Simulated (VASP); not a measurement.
PbS: single point with PBE

PbS:

```
Pb S
1.0
     4.99709    0.00000    0.00000
    -2.49854    4.32761    0.00000
     0.00000    0.00000    5.99707
Pb S
2 2
Cartesian
  0.0000 2.8851 1.4993
  2.4985 1.4425 4.4978
  2.4985 1.4425 1.4993
  0.0000 2.8851 4.4978
```

| Item | Value |
| --- | --- |
| Program | VASP 6.6.1 |
| Task | single point |
| Functional | PBE |
| Potentials or basis | VASP PAW PBE potentials, release 64 (Pb_d, S) |
| Cutoff | 500 eV |
| k mesh | 6 × 6 × 2 |
| Occupations | gaussian, width 0.01 eV |
| Spin | no spin polarisation |

```yaml
Pressure: 1.5 GPa
Band_gap_on_the_k_mesh: 1.39 eV, direct
```

Stress tensor (GPa, compression positive):
```
0.05 0.00 0.00
0.00 0.05 0.00
0.00 0.00 4.39
```

Levels at points of the mesh, in eV from the valence-band top:
```
           k point  band 16  band 17  band 18  band 19  band 20  band 21  band 22  band 23  band 24  band 25
(0.00, 0.00, 0.00)    -3.03    -3.03    -1.88    -1.87    -1.87     2.00     2.00     3.35     3.35     5.04
(0.50, 0.00, 0.00)    -3.68    -2.85    -2.25    -2.09    -0.72     2.97     3.10     4.17     4.41     5.09
(0.00, 0.00, 0.50)    -2.45    -2.45    -2.45    -1.31    -1.31     2.30     2.30     2.30     2.30     2.55
(0.50, 0.00, 0.50)    -3.02    -1.87    -1.87    -0.64    -0.64     1.59     1.59     3.08     3.08     4.32
```

Run time: 66 s on 1 thread of Intel Xeon 6975P-C, with other jobs on the host, peak memory 0.25 GiB.

Caveat: the k points lie up to 0.52 Å⁻¹ apart; spin-orbit coupling is left out, which moves the levels of the heavy elements. A k mesh can miss the band edges.
